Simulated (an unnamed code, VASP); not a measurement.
AgCl: VASP beside the unnamed code

File INCAR:

```
PREC     = Accurate       # precision mode
ENCUT    = 500            # plane-wave cutoff, eV
EDIFF    = 1E-6           # SCF threshold, eV
ISMEAR   = 0              # smearing method
SIGMA    = 0.1            # smearing width, eV
LREAL    = False          # projectors in reciprocal space
LASPH    = True           # aspherical terms in the spheres
NELM     = 120            # most SCF steps
ALGO     = Normal         # electronic algorithm
ISIF     = 2              # what is computed and relaxed
LWAVE    = False          # write WAVECAR
LCHARG   = True           # write CHGCAR
GGA      = CA             # functional
LELF     = True           # ELF
LVHAR    = True         
NBANDS   = 16             # bands
GGA_COMPAT= False
```

KPOINTS

```
Automatic mesh
0
Gamma
  6 6 6
```

File POSCAR:

```
AgCl
1.0
    0.0000000000      2.7731500000      2.7731500000
    2.7731500000      0.0000000000      2.7731500000
    2.7731500000      2.7731500000      0.0000000000
Ag Cl
1 1
Direct
    0.5000000000      0.5000000000      0.5000000000
    0.0000000000      0.0000000000      0.0000000000
```

Input for the unnamed code:

```yaml
crystal:
  lattice:
    - [0.0, 2.77315, 2.77315]
    - [2.77315, 0.0, 2.77315]
    - [2.77315, 2.77315, 0.0]
  atoms:
    - { symbol: Ag, position: [0.5, 0.5, 0.5] }
    - { symbol: Cl, position: [0.0, 0.0, 0.0] }
basis:
  ecutwfc: 420
kpoints:
  mp_grid: { grid: [6, 6, 6] }
hamiltonian:
  xc: lda
  pseudopotentials: { kind: paw }
scf:
  occupations: { method: gaussian, width: 0.1 }
output:
  forces: true
  stress: true
  eigenvalues: true
```

Alike in both runs: task single point; functional LDA; k mesh 6 × 6 × 6; occupations gaussian, width 0.1 eV; no spin polarisation.

|  | VASP | unnamed code |
| --- | --- | --- |
| version | VASP 6.6.1 | unnamed code |
| potentials or method | VASP PAW LDA potentials, release 64 (Ag, Cl) | scalar-relativistic, plane waves, PAW |
| plane-wave cutoff (eV) | 500 | 420 |
| valence electrons in the cell | 18 | 26 |

```tsv
	VASP	unnamed code	unnamed code less VASP
gap on the k mesh at the Fermi level (eV)	0.64	0.61	-0.027
least direct gap on the mesh (eV)	2.94	2.92	-0.027
pressure (GPa)	-5.6	-5.6	0.00
```

LDA's correlation is that of Perdew and Zunger in VASP and of Perdew and Wang (1992) in the unnamed code. VASP's potentials hold 18 valence electrons a cell and the unnamed code's 26, so a difference there can come from the potentials and not from the codes.

Run times:

- unnamed code: 1.9 s of wall time on 1 thread of an Arm Neoverse N1, started by `dft run input.yaml --threads 1 --pin off --max-ram 2048MiB --backend cpu --events-out ev --progress --plain --runs-dir out`.

Each run was timed once on a shared host, so it is rough. A time includes anything else that the run computed. The unnamed code was a development build.
